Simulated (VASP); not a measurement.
Al15N16 (a cell with a defect), 31 atoms in the cell. The cell holds a defect, 31 atoms: a = 6.260 Å, b = 6.260 Å, c = 10.036 Å, α = 90.00°, β = 90.00°, γ = 120.00°. 

```yaml
Program: VASP 6.6.1
Task: single point
Functional: PBE
Potentials_or_basis: VASP PAW PBE potentials, release 64 (Al, N)
Cutoff: 520 eV
k_mesh: 1 × 1 × 1, shifted
Occupations: fermi-dirac, width 0.01 eV
Spin: no spin polarisation
Dipole_correction: no
Charge: -3
Further_INCAR_settings: LREAL = Auto; ALGO = Normal; EDIFF = 1e-06; NBANDS = 84; NELECT = 128.0
```

Potentials or basis: VASP PAW PBE potentials, release 64 (Al, N).

Launch:

```sh
$ cat potpaw_PBE.64/Al/POTCAR potpaw_PBE.64/N/POTCAR > POTCAR
$ mpirun -np 1 vasp_std > vasp.out
```

Hardware: 1 thread of Intel Xeon 8481C (shared host).

Question: How long does it take, and how much memory?

Answer: Wall time 9.2 min on 1 thread of Intel Xeon 8481C, with other jobs on the host, peak memory 0.46 GiB. Counts: scf iterations 17, k points 6.
